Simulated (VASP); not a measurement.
# In3Cu (Pm-3m) in VASP: notebook

In3Cu is run at these levels: LDA; tasks: single point, relaxation of cell and atoms.

Program: VASP 6.6.1. These are calculated values, not measurements. Logs are shortened: lines on timing, memory, paths and dates and some standing lists are left out, and cuts for length are marked.

## Step 1: The cell of the first run

The structure is cubic, space group Pm-3m (No. 221). Conventional cell: a = 4.165 Å, b = 4.165 Å, c = 4.165 Å, α = 90.00°, β = 90.00°, γ = 90.00°. Cu (site symmetry m-3m) has 12 In at 2.95 Å within 3.9 Å. Within 3.9 Å of In (site symmetry 4/mmm) lie 4 Cu at 2.95 Å and 8 In at 2.95 Å.

## Step 2: Single point, LDA

Contents of INCAR:

```
SYSTEM = In3Cu
PREC = Accurate
ENCUT = 600
EDIFF = 1E-6
ISMEAR = -1
SIGMA = 0.1
LREAL = .False.
LASPH = .True.
NELM = 120
ALGO = Normal
ISIF = 2
LWAVE = .False.
LCHARG = .False.
NBANDS = 33
GGA_COMPAT = .False.
```

Contents of KPOINTS:

```
Automatic mesh
0
Gamma
  5 5 5
  0 0 0
```

Contents of POSCAR:

```
In3Cu
1.0
    4.1650801861      0.0000000000      0.0000000000
    0.0000000000      4.1650801861      0.0000000000
    0.0000000000      0.0000000000      4.1650801861
Cu In
1 3
Direct
    0.0000000000      0.0000000000      0.0000000000
    0.0000000000      0.5000000000      0.5000000000
    0.5000000000      0.0000000000      0.5000000000
    0.5000000000      0.5000000000      0.0000000000
```

Potentials or basis: VASP PAW LDA potentials, release 64 (Cu, In_d).

Run with:

```console
cat potpaw_LDA.64/Cu/POTCAR potpaw_LDA.64/In_d/POTCAR > POTCAR
mpirun -np 1 vasp_std > vasp.out
```

OUTCAR:

```text
SYSTEM = In3Cu
   PREC = Accurate
   ENCUT = 600
   EDIFF = 1E-6
   ISMEAR = -1
   LREAL = .False.
   LASPH = .True.
   NELM = 120
   ISIF = 2

 ion  position               nearest neighbor table
   1  0.000  0.000  0.000-   2 2.95   3 2.95   4 2.95   2 2.95   3 2.95   2 2.95   4 2.95   2 2.95
                             3 2.95   4 2.95   3 2.95   4 2.95
   2  0.000  0.500  0.500-   1 2.95   3 2.95   4 2.95   1 2.95   4 2.95   1 2.95   3 2.95   1 2.95
                             3 2.95   4 2.95   4 2.95   3 2.95
   3  0.500  0.000  0.500-   1 2.95   2 2.95   4 2.95   1 2.95   4 2.95   2 2.95   4 2.95   4 2.95
                             1 2.95   2 2.95   1 2.95   2 2.95
   4  0.500  0.500  0.000-   1 2.95   2 2.95   3 2.95   2 2.95   3 2.95   1 2.95   3 2.95   3 2.95
                             1 2.95   2 2.95   2 2.95   1 2.95

  LATTYP: Found a simple cubic cell.
 ALAT       =     4.1650801861

  Lattice vectors:

 A1 = (   4.1650801861,   0.0000000000,   0.0000000000)
 A2 = (   0.0000000000,   4.1650801861,   0.0000000000)
 A3 = (   0.0000000000,   0.0000000000,   4.1650801861)

Analysis of symmetry for initial positions (statically):
=====================================================================
 Subroutine PRICEL returns:
 Original cell was already a primitive cell.

 Routine SETGRP: Setting up the symmetry group for a
 simple cubic supercell.

 Subroutine GETGRP returns: Found 48 space group operations
 (whereof 48 operations were pure point group operations)
 out of a pool of 48 trial point group operations.

The static configuration has the point symmetry O_h .

Analysis of symmetry for dynamics (positions and initial velocities):
=====================================================================
 Subroutine PRICEL returns:
 Original cell was already a primitive cell.

 Routine SETGRP: Setting up the symmetry group for a
 simple cubic supercell.

 Subroutine GETGRP returns: Found 48 space group operations
 (whereof 48 operations were pure point group operations)
 out of a pool of 48 trial point group operations.

The dynamic configuration has the point symmetry O_h .

 Subroutine INISYM returns: Found 48 space group operations
 (whereof 48 operations are pure point group operations),
 and found     1 'primitive' translations

----------------------------------------------------------------------------------------

                                     Primitive cell

  volume of cell :      72.2554

  direct lattice vectors                    reciprocal lattice vectors
     4.165080186  0.000000000  0.000000000     0.240091416  0.000000000  0.000000000
     0.000000000  4.165080186  0.000000000     0.000000000  0.240091416  0.000000000
     0.000000000  0.000000000  4.165080186     0.000000000  0.000000000  0.240091416

  length of vectors
     4.165080186  4.165080186  4.165080186     0.240091416  0.240091416  0.240091416

  position of ions in fractional coordinates (direct lattice)
     0.000000000  0.000000000  0.000000000
     0.000000000  0.500000000  0.500000000
     0.500000000  0.000000000  0.500000000
     0.500000000  0.500000000  0.000000000

  ion indices of the primitive-cell ions
   primitive index   ion index
                 1           1
                 2           2
                 3           3
                 4           4

----------------------------------------------------------------------------------------

 KPOINTS: Automatic mesh

Automatic generation of k-mesh.
 Grid dimensions read from file:
 generate k-points for:    5    5    5

 Generating k-lattice:

  Cartesian coordinates                     Fractional coordinates (reciprocal lattice)
     0.048018283  0.000000000  0.000000000     0.200000000  0.000000000  0.000000000
     0.000000000  0.048018283  0.000000000     0.000000000  0.200000000  0.000000000
     0.000000000  0.000000000  0.048018283     0.000000000  0.000000000  0.200000000

  Length of vectors
     0.048018283  0.048018283  0.048018283

  Shift w.r.t. Gamma in fractional coordinates (k-lattice)
     0.000000000  0.000000000  0.000000000

 Subroutine IBZKPT returns following result:
 ===========================================

 Found     10 irreducible k-points:

 Following reciprocal coordinates:
            Coordinates               Weight
  0.000000  0.000000  0.000000      1.000000
  0.200000  0.000000  0.000000      6.000000
  0.400000  0.000000  0.000000      6.000000
  0.200000  0.200000  0.000000     12.000000
  0.400000  0.200000  0.000000     24.000000
  0.400000  0.400000  0.000000     12.000000
  0.200000  0.200000  0.200000      8.000000
  0.400000  0.200000  0.200000     24.000000
  0.400000  0.400000  0.200000     24.000000
  0.400000  0.400000  0.400000      8.000000
   k-points           NKPTS =     10   k-points in BZ     NKDIM =     10   number of bands    NBANDS=     33
   number of dos      NEDOS =    301   number of ions     NIONS =      4
   total plane-waves  NPLWV =  46656
   dimension x,y,z NGX =    36 NGY =   36 NGZ =   36
   dimension x,y,z NGXF=    72 NGYF=   72 NGZF=   72
   ions per type =               1   3
   NGX,Y,Z   is equivalent  to a cutoff of  14.37, 14.37, 14.37 a.u.
   NGXF,Y,Z  is equivalent  to a cutoff of  28.74, 28.74, 28.74 a.u.
 SYSTEM =  In3Cu
   PREC   = accura    normal or accurate (medium, high low for compatibility)
   ISTART =      0    job   : 0-new  1-cont  2-samecut
   ICHARG =      2    charge: 1-file 2-atom 10-const
   ISPIN  =      1    spin polarized calculation?
   LNONCOLLINEAR =      F non collinear calculations
   LSORBIT =      F    spin-orbit coupling
   LASPH  =      T    aspherical Exc in radial PAW
   ENCUT  =  600.0 eV  44.10 Ry    6.64 a.u.   8.32  8.32  8.32*2*pi/ulx,y,z
   NELM   =    120;   NELMIN=  2; NELMDL= -5     # of ELM steps
   EDIFF  = 0.1E-05   stopping-criterion for ELM
   LREAL  =      F    real-space projection
[... 7 lines left out ...]
   TEBEG  =    0.0;   TEEND  =   0.0 temperature during run
   PSTRESS=    0.0 pullay stress
   NELECT =      50.0000    total number of electrons
   NUPDOWN=      -1.0000    fix difference up-down
   EMIN   =  10.00;   EMAX   =-10.00  energy-range for DOS
   EFERMI =   0.00;   METHOD = LEGACY
   ISMEAR =    -1;   SIGMA  =   0.10  broadening in eV -4-tet -1-fermi 0-gaus
   EFERMI_NEDOS =   21; number of points for ismear=-14 and -15
   IALGO  =     38    algorithm
   IMIX   =      4    mixing-type and parameters
     AMIX     =   0.40;   BMIX     =  1.00
     AMIX_MAG =   1.60;   BMIX_MAG =  1.00
  volume/ion in A,a.u.               =      18.06       121.90
  Fermi-wavevector in a.u.,A,eV,Ry     =   1.448021  2.736363 28.528209  2.096764
  Thomas-Fermi vector in A             =   2.565909
   LORBIT       =      0    0 simple, 1 ext, 2 COOP (PROOUT), +10 PAW based schemes
   GGA     = CA    functional components
   LHFCALC =     F    Hartree Fock is set to
   AEXX    =    0.0000 exact exchange contribution
   IVDW    =     0    specifies the selected vdW correction
   LEPSILON=     F    determine dielectric tensor
   LRPA    =     F    only Hartree local field effects (RPA)
 non-spin polarized calculation
  energy-cutoff  :      600.00
  volume of cell :       72.26
 maximum number of plane-waves:      2469
 NGX is ok and might be reduce to    36

 number of electron      50.0000009 magnetization

 Free energy of the ion-electron system (eV)
  ---------------------------------------------------
  ext. energy  EPLUGINS =         0.00000000
  ---------------------------------------------------
  free energy    TOTEN  =       -13.30758795 eV

  energy without entropy =      -13.24163575  energy(sigma->0) =      -13.27461185

 E-fermi :  10.3361     XC(G=0): -12.0500

 val. band max:       10.3276192576   @ k =   0.4000   0.2000   0.0000
 cond. band min:      10.3960670187   @ k =   0.4000   0.4000   0.4000
 fundamental gap:      0.0684477611
 Fermi energy:        10.3361113079

 k-point     1 :       0.0000    0.0000    0.0000
  band No.  band energies     occupation
      1      -5.4344      2.00000
      2      -5.3457      2.00000
      3      -5.3457      2.00000
      4      -5.3457      2.00000
      5      -4.9888      2.00000
      6      -4.9888      2.00000
[... 25 lines left out ...]
     32      16.2983      0.00000
     33      16.2983      0.00000

 k-point     2 :       0.2000    0.0000    0.0000
  band No.  band energies     occupation
      1      -5.3440      2.00000
      2      -5.3247      2.00000
      3      -5.2476      2.00000
      4      -5.2476      2.00000
      5      -4.9679      2.00000
      6      -4.9113      2.00000
[... 25 lines left out ...]
     32      16.6446      0.00000
     33      16.6446      0.00000

 k-point     3 :       0.4000    0.0000    0.0000
  band No.  band energies     occupation
      1      -5.2878      2.00000
      2      -5.1528      2.00000
      3      -4.9814      2.00000
      4      -4.9814      2.00000
      5      -4.9199      2.00000
      6      -4.7388      2.00000
[... 25 lines left out ...]
     32      18.0789      0.00000
     33      18.0789      0.00000

 k-point     4 :       0.2000    0.2000    0.0000
  band No.  band energies     occupation
      1      -5.2817      2.00000
      2      -5.2629      2.00000
      3      -5.1929      2.00000
      4      -5.1660      2.00000
      5      -4.9210      2.00000
      6      -4.8551      2.00000
[... 25 lines left out ...]
     32      15.3667      0.00000
     33      17.1378      0.00000

 k-point     5 :       0.4000    0.2000    0.0000
  band No.  band energies     occupation
      1      -5.2071      2.00000
      2      -5.1182      2.00000
      3      -4.9744      2.00000
      4      -4.9550      2.00000
      5      -4.8855      2.00000
      6      -4.7166      2.00000
[... 100 lines left out ...]
 k-point     8 :       0.4000    0.2000    0.2000
  band No.  band energies     occupation
      1      -5.2087      2.00000
      2      -5.0639      2.00000
      3      -4.9967      2.00000
      4      -4.9392      2.00000
      5      -4.8585      2.00000
      6      -4.7946      2.00000
[... 25 lines left out ...]
     32      16.8061      0.00000
     33      18.6184      0.00000

 k-point     9 :       0.4000    0.4000    0.2000
  band No.  band energies     occupation
      1      -5.1441      2.00000
      2      -5.0319      2.00000
      3      -5.0073      2.00000
      4      -4.9353      2.00000
      5      -4.9330      2.00000
      6      -4.8177      2.00000
[... 25 lines left out ...]
     32      19.3147      0.00000
     33      19.5363      0.00000

 k-point    10 :       0.4000    0.4000    0.4000
  band No.  band energies     occupation
      1      -5.1782      2.00000
      2      -5.0972      2.00000
      3      -5.0972      2.00000
      4      -5.0520      2.00000
      5      -4.9314      2.00000
      6      -4.9314      2.00000
[... 25 lines left out ...]
     32      21.2248      0.00000
     33      21.2473      0.00000

------------------------ aborting loop because EDIFF is reached ----------------------------------------

  FORCE on cell =-STRESS in cart. coord.  units (eV):
  Direction    XX          YY          ZZ          XY          YZ          ZX
  --------------------------------------------------------------------------------------
  -------------------------------------------------------------------------------------
  Total        4.5918692      4.5918692      4.5918692     -0.0000000      0.0000000     -0.0000000
  in kB      101.8192719    101.8192719    101.8192719     -0.0000000      0.0000000     -0.0000000
  external PRESSURE =     101.8192719 kB  Pullay stress =       0.0000000 kB

 VOLUME and BASIS-vectors are now :
 -----------------------------------------------------------------------------
  energy-cutoff  :      600.00
  volume of cell :       72.26
      direct lattice vectors                 reciprocal lattice vectors
     4.165080186  0.000000000  0.000000000     0.240091416  0.000000000  0.000000000
     0.000000000  4.165080186  0.000000000     0.000000000  0.240091416  0.000000000
     0.000000000  0.000000000  4.165080186     0.000000000  0.000000000  0.240091416

 POSITION                                       TOTAL-FORCE (eV/Angst)
 -----------------------------------------------------------------------------------
      0.00000      0.00000      0.00000         0.000000      0.000000      0.000000
      0.00000      2.08254      2.08254         0.000000      0.000000      0.000000
      2.08254      0.00000      2.08254         0.000000      0.000000      0.000000
      2.08254      2.08254      0.00000         0.000000      0.000000      0.000000
 -----------------------------------------------------------------------------------
    total drift:                                0.000000      0.000000      0.000000

  FREE ENERGIE OF THE ION-ELECTRON SYSTEM (eV)
  ---------------------------------------------------
  free  energy   TOTEN  =       -13.3075879498 eV

  energy  without entropy=      -13.2416357457  energy(sigma->0) =      -13.27461185
```

Wall time 49 s (1 thread of Intel Xeon 8481C, shared host); peak memory 0.18 GiB.

Results:

```
Free energy            : -13.3076 eV
Pressure               : 10.2 GPa
Band gap on the k mesh : zero (bands 25 and 26 overlap by 3.32 eV)
```

Caveat: the cell stands under pressure; spin-orbit coupling is left out, which moves the levels of the heavy elements.

[end of part 1 of 2]

The gap in the log of VASP goes by the Fermi energy; the results here count the filled bands.